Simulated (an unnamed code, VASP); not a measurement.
**Two plane-wave programs on GaAs**

The input INCAR:

```
SYSTEM = GaAs
PREC     = Accurate       ! precision mode
ENCUT    = 500            ! plane-wave cutoff, eV
EDIFF    = 1E-6           ! SCF threshold, eV
ISMEAR   = 0              ! smearing method
SIGMA    = 0.05           ! smearing width, eV
LREAL    = .FALSE.        ! projectors in reciprocal space
LASPH    = .TRUE.         ! aspherical terms in the spheres
NELM     = 120            ! most SCF steps
ALGO     = Normal         ! electronic algorithm
ISIF     = 2              ! what is computed and relaxed
LWAVE    = .FALSE.        ! write WAVECAR
LCHARG   = .TRUE.         ! write CHGCAR
GGA      = PS             ! functional
LELF     = .TRUE.         ! ELF
LVHAR    = .TRUE.       
NBANDS   = 16             ! bands
GGA_COMPAT= .FALSE.
```

Contents of KPOINTS:

```
regular mesh
0
G
  10 10 10
  0 0 0
```

Contents of POSCAR:

```
GaAs
1.0
    0.0000000000      2.8295099419      2.8295099419
    2.8295099419      0.0000000000      2.8295099419
    2.8295099419      2.8295099419      0.0000000000
Ga As
1 1
Direct
    0.0000000000      0.0000000000      0.0000000000
    0.7500000000      0.7500000000      0.7500000000
```

Input for the unnamed code:

```yaml
crystal:
  lattice:
    - [0.0, 2.8295099419, 2.8295099419]
    - [2.8295099419, 0.0, 2.8295099419]
    - [2.8295099419, 2.8295099419, 0.0]
  atoms:
    - { symbol: Ga, position: [0.0, 0.0, 0.0] }
    - { symbol: As, position: [0.75, 0.75, 0.75] }
basis:
  ecutwfc: 420
  ecutrho_ratio: 4
kpoints:
  mp_grid: { grid: [10, 10, 10] }
hamiltonian:
  xc: pbesol
scf:
  occupations: { method: gaussian, width: 0.05 }
output:
  forces: true
  stress: true
  eigenvalues: true
```

Alike in both runs: task single point; functional PBEsol; k mesh 10 × 10 × 10; occupations gaussian, width 0.05 eV; no spin polarisation.

```csv
,VASP,unnamed code
version,VASP 6.6.1,unnamed code
potentials or method,"VASP PAW PBE potentials, release 64 (Ga_d, As)","scalar-relativistic, plane waves, PAW"
plane-wave cutoff (eV),500,420
valence electrons in the cell,18,28
```

```csv
,VASP,unnamed code,unnamed code less VASP
gap on the k mesh at the Fermi level (eV),0.43,0.42,-0.014
least direct gap on the mesh (eV),0.43,0.42,-0.014
pressure (GPa),0.2,0.0,-0.15
```

VASP's potentials were made for PBE, not for PBEsol. VASP's potentials hold 18 valence electrons a cell and the unnamed code's 28, so a difference there can come from the potentials and not from the codes.

Time and hardware:

|  | unnamed code | VASP |
| --- | --- | --- |
| wall time | 5.5 s | not given |
| run on | 4 threads | 1 core |
| processor | Intel Xeon at 2.5 GHz (Skylake/Cascade Lake) | Intel Xeon 8259CL |
| launch command | `dft run input.yaml --threads 4 --pin off --max-ram 7168MiB --backend cpu --events-out ev --progress --plain --runs-dir out` | `mpirun -np 1 vasp_std > vasp.out` |

Each time is that of a single run on a shared host, so it is rough. A run may also have computed things that aren't shown. The unnamed code was a development build.
